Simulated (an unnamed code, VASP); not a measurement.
Two plane-wave programs on SbP

INCAR

```
SYSTEM = SbP
ALGO = Normal
DIPOL = 0.5 0.5 0.256
EDIFF = 1E-6
ENCUT = 400
GGA = PE
GGA_COMPAT = .False.
IDIPOL = 3
ISIF = 2
ISMEAR = 0
IVDW = 12
LASPH = .True.
LCHARG = .False.
LDIPOL = .True.
LREAL = .False.
LWAVE = .False.
NBANDS = 17
NELM = 120
NELMDL = -8
PREC = Accurate
SIGMA = 0.05
```

Contents of KPOINTS:

```
k-points
0
Gamma
  9 9 1
  0 0 0
```

POSCAR

```
SbP
1.0
    3.6961359909      0.0000000000      0.0000000000
   -1.8480679954      3.2009476640      0.0000000000
    0.0000000000      0.0000000000     20.3851452595
P Sb
1 1
Direct
    0.3333333333      0.6666666667      0.2915148533
    0.6666666667      0.3333333333      0.2207489789
```

Input for the unnamed code:

```yaml
crystal:
  lattice:
    - [3.6961359909, 0.0, 0.0]
    - [-1.8480679954, 3.200947664, 0.0]
    - [0.0, 0.0, 20.3851452595]
  atoms:
    - { symbol: P, position: [0.3333333333, 0.6666666667, 0.2915148533] }
    - { symbol: Sb, position: [0.6666666667, 0.3333333333, 0.2207489789] }
basis:
  ecutwfc: 420
kpoints:
  mp_grid: { grid: [9, 9, 1] }
hamiltonian:
  xc: pbe
  dispersion: d3bj
scf:
  occupations: { method: gaussian, width: 0.05 }
output:
  forces: true
  eigenvalues: true
efield:
  axis: 3
  dipole_correction: true
  ramp_width: 0.04
```

Alike in both runs: task single point; functional PBE; dispersion D3(BJ); k mesh 9 × 9 × 1; occupations gaussian, width 0.05 eV; no spin polarisation.

```csv
,VASP,unnamed code
version,VASP 6.6.1,unnamed code
potentials or method,"VASP PAW PBE potentials, release 64 (P, Sb_d_GW)","scalar-relativistic, plane waves, PAW"
plane-wave cutoff (eV),400,420
valence electrons in the cell,20,20
```

```tsv
	VASP	unnamed code	unnamed code less VASP
gap on the k mesh at the Fermi level (eV)	1.66	1.66	-0.002
least direct gap on the mesh (eV)	2.23	2.22	-0.015
rms of the force components (eV/Å)	0.014	0.000	-0.0144
```

Atom by atom the forces differ by 0.014 eV/Å (rms over components).

Spin-orbit coupling is off throughout.

Cost of the runs:

- unnamed code: 4.2 s of wall time on 1 thread of an Arm Neoverse V2, started by `dft run input.yaml --threads 1 --pin off --max-ram 3072MiB --backend cpu --events-out ev --progress --plain --runs-dir out`.

Each time is that of a single run on a host shared with other jobs, which can slow it. A time includes anything else that the run computed. The unnamed code was a development build. These times show the scale of the cost.
